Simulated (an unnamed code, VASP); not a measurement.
## One calculation of Ga2As3, two programs

```
Ga As
1.0
     1.93250    1.11573    7.94041
    -1.93250    1.11573    7.94041
     0.00000   -2.23146    7.94041
Ga As
2 3
Direct
  0.39294 0.39294 0.39294
  0.60706 0.60706 0.60706
  0.00000 0.00000 0.00000
  0.19550 0.19550 0.19550
  0.80450 0.80450 0.80450
```

Alike in both runs: functional PBE; k mesh 6 × 6 × 6; occupations gaussian, width 0.1 eV; no spin polarisation.

The unnamed code relaxed the structure, and its values are those at the end. VASP's run is a single point on that final structure, the one shown.

```csv
,VASP,unnamed code
version,VASP 6.6.1,unnamed code
potentials or method,"VASP PAW PBE potentials, release 64 (Ga_d, As)","scalar-relativistic, plane waves, PAW"
plane-wave cutoff (eV),520,420
valence electrons in the cell,41,71
```

|  | VASP | unnamed code | unnamed code less VASP |
| --- | --- | --- | --- |
| gap on the k mesh at the Fermi level (eV) | none | none | - |
| pressure (GPa) | 0.2 | 0.0 | -0.18 |
| rms of the force components (eV/Å) | 0.011 | 0.001 | -0.0094 |

A gap of «none» marks a metal or a gap that the smearing closes. VASP's potentials hold 41 valence electrons a cell and the unnamed code's 71, so a difference there can come from the potentials and not from the codes.

Cost of the runs:

|  | unnamed code | VASP |
| --- | --- | --- |
| wall time | 37 s | not given |
| run on | 1 thread | 1 core |
| processor | Intel Xeon 6975P-C (Granite Rapids) | Intel Xeon Platinum 8259CL (Skylake/Cascade Lake) |
| launch command | `dft run input.yaml --threads 1 --pin off --max-ram 2560MiB --backend cpu --events-out ev --progress --plain --runs-dir out` | `mpirun -np 1 vasp_std > vasp.out` |

Each time is that of a single run on a shared host, so it is rough. The unnamed code's time covers its whole relaxation, of 8 steps. The unnamed code was a development build. These times show the scale of the cost.
